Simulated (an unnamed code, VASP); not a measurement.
One calculation of Mg3CO3, two programs

File INCAR:

```
SYSTEM = Mg3CO3
PREC = Accurate
ENCUT = 520
EDIFF = 1E-6
ISMEAR = 0
SIGMA = 0.05
LREAL = .FALSE.
LASPH = .TRUE.
NELM = 150
ALGO = Normal
ISIF = 2
LWAVE = .FALSE.
LCHARG = .TRUE.
ISPIN = 2
MAGMOM = 0 0 0 0 0 0 2
LORBIT = 11
LDIPOL = .TRUE.
IDIPOL = 3
DIPOL = 0.5 0.5 0.341
GGA = PE
LELF = .TRUE.
LVHAR = .TRUE.
LVACPOTAV = .TRUE.
NBANDS = 27
```

File KPOINTS:

```
Automatic mesh
0
G
  9 9 1
  0 0 0
```

POSCAR

```
Mg3CO3
1.0
    3.0085896345      0.0000000000      0.0000000000
   -1.5042948172      2.6055150530      0.0000000000
    0.0000000000      0.0000000000     23.0789991983
O Mg C
3 3 1
Direct
    0.3333333333      0.6666666667      0.1733177408
    0.0000000000      0.0000000000      0.2797566348
    0.6666666667      0.3333333333      0.3878522578
    0.6666666667      0.3333333333      0.2265371878
    0.3333333333      0.6666666667      0.3281901435
    0.0000000000      0.0000000000      0.4367173425
    0.7777777778     -0.7777777778      0.5550067006
```

Input for the unnamed code:

```yaml
crystal:
  lattice:
    - [3.0085896345, 0.0, 0.0]
    - [-1.5042948172, 2.605515053, 0.0]
    - [0.0, 0.0, 23.0789991983]
  atoms:
    - { symbol: O, position: [0.3333333333, 0.6666666667, 0.1733177408] }
    - { symbol: Mg, position: [0.6666666667, 0.3333333333, 0.2265371878] }
    - { symbol: O, position: [0.0, 0.0, 0.2797566348] }
    - { symbol: Mg, position: [0.3333333333, 0.6666666667, 0.3281901435] }
    - { symbol: O, position: [0.6666666667, 0.3333333333, 0.3878522578] }
    - { symbol: Mg, position: [0.0, 0.0, 0.4367173425] }
    - { symbol: C, position: [0.7777777778, -0.7777777778, 0.5550067006], spin: 2.0 }
basis:
  ecutwfc: 420
kpoints:
  mp_grid: { grid: [9, 9, 1] }
hamiltonian:
  xc: pbe
  pseudopotentials: { kind: paw, paw: { folder: soft_1 } }
scf:
  occupations: { method: gaussian, width: 0.05 }
output:
  forces: true
  eigenvalues: true
  populations: true
magnetization:
  spin_polarized: true
efield:
  axis: 3
  dipole_correction: true
  ramp_width: 0.04
```

Alike in both runs: task single point; functional PBE; k mesh 9 × 9 × 1; occupations gaussian, width 0.05 eV; collinear spin.

|  | VASP | unnamed code |
| --- | --- | --- |
| version | VASP 6.6.1 | unnamed code |
| potentials or method | VASP PAW PBE potentials, release 64 (O, Mg, C) | scalar-relativistic, plane waves, PAW |
| plane-wave cutoff (eV) | 520 | 420 |
| valence electrons in the cell | 28 | 52 |

|  | VASP | unnamed code | unnamed code less VASP |
| --- | --- | --- | --- |
| gap on the k mesh at the Fermi level (eV) | none | none | - |
| rms of the force components (eV/Å) | 0.900 | 0.859 | -0.0409 |
| net moment per atom (μB) | 0.11 | 0.23 | +0.117 |
| size of the moment on the site where the two differ most (μB) | 0.00 | 0.76 | +0.762 |
| work function, face that differs most (eV) | 10.02 | 9.49 | -0.524 |

The net moments are unlike, so the other rows may belong to different states. Site moments also hang on the region over which each program counts them. A gap of «none» marks a metal or a gap that the smearing closes. VASP's potentials hold 28 valence electrons a cell and the unnamed code's 52, so a difference there can come from the potentials and not from the codes. The unnamed code's warnings: vacuum below fermi.

Cost of the runs:

|  | unnamed code | VASP |
| --- | --- | --- |
| wall time | 13 s | not given |
| run on | 2 threads | 1 core |
| processor | AMD EPYC 9R45 (Zen 5) | Intel Xeon 8259CL |
| launch command | `dft run input.yaml --threads 2 --pin off --max-ram 6144MiB --backend cpu --events-out ev --progress --plain --runs-dir out` | `mpirun -np 1 vasp_std > vasp.out` |

Each run was timed once on a shared host, so it is rough. A run may also have computed things that aren't shown. The unnamed code was a development build. These times show the scale of the cost.
